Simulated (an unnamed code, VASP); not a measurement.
**Zr2N in VASP and in the unnamed code**

```xyz
6
Lattice="5.4130 0.0000 0.0000 0.0000 5.4130 0.0000 0.0000 0.0000 3.3078" Properties=species:S:1:pos:R:3 pbc="T T T"
Zr    1.6029    1.6029    0.0000
Zr    3.8101    3.8101    0.0000
Zr    4.3094    1.1036    1.6539
Zr    1.1036    4.3094    1.6539
N     0.0000    0.0000    0.0000
N     2.7065    2.7065    1.6539
```

Alike in both runs: task relaxation of cell and atoms; functional PBEsol; k mesh 1 × 1 × 2; occupations gaussian, width 0.1 eV; no spin polarisation.

|  | VASP | unnamed code |
| --- | --- | --- |
| version | VASP 6.6.1 | unnamed code |
| potentials or method | VASP PAW PBE potentials, release 64 (Zr_sv, N) | scalar-relativistic, plane waves, PAW |
| plane-wave cutoff (eV) | 600 | 420 |
| valence electrons in the cell | 58 | 58 |

The unnamed code gave:

* gap on the k mesh at the Fermi level, each at its own relaxed structure (eV): none
* relaxed volume (Å³/atom): 16.50
* relaxed length of the cell vector where the two differ most in proportion (Å): 3.162

Problem. What did VASP give for the same quantities?

Solution. gap on the k mesh at the Fermi level, each at its own relaxed structure (eV): none; relaxed volume (Å³/atom): 16.52; relaxed length of the cell vector where the two differ most in proportion (Å): 3.164.

VASP's potentials were made for PBE, not for PBEsol. A gap of «none» marks a metal or a gap that the smearing closes.

The k mesh is coarse, so the values compare programs but aren't converged.

Run times:

|  | VASP | unnamed code |
| --- | --- | --- |
| wall time | not given | 8.4 s |
| run on | 1 core | 1 thread |
| processor | AMD EPYC 9R45 (Zen 5) | Arm Neoverse V1 |
| launch command | `mpirun -np 1 vasp_std > vasp.out` | `dft run input.yaml --threads 1 --pin off --max-ram 2560MiB --backend cpu --events-out ev --progress --plain --runs-dir out` |

Each run was timed once on a host shared with other jobs, which can slow it. The unnamed code's time covers its whole relaxation, of 10 steps. The unnamed code was a development build.
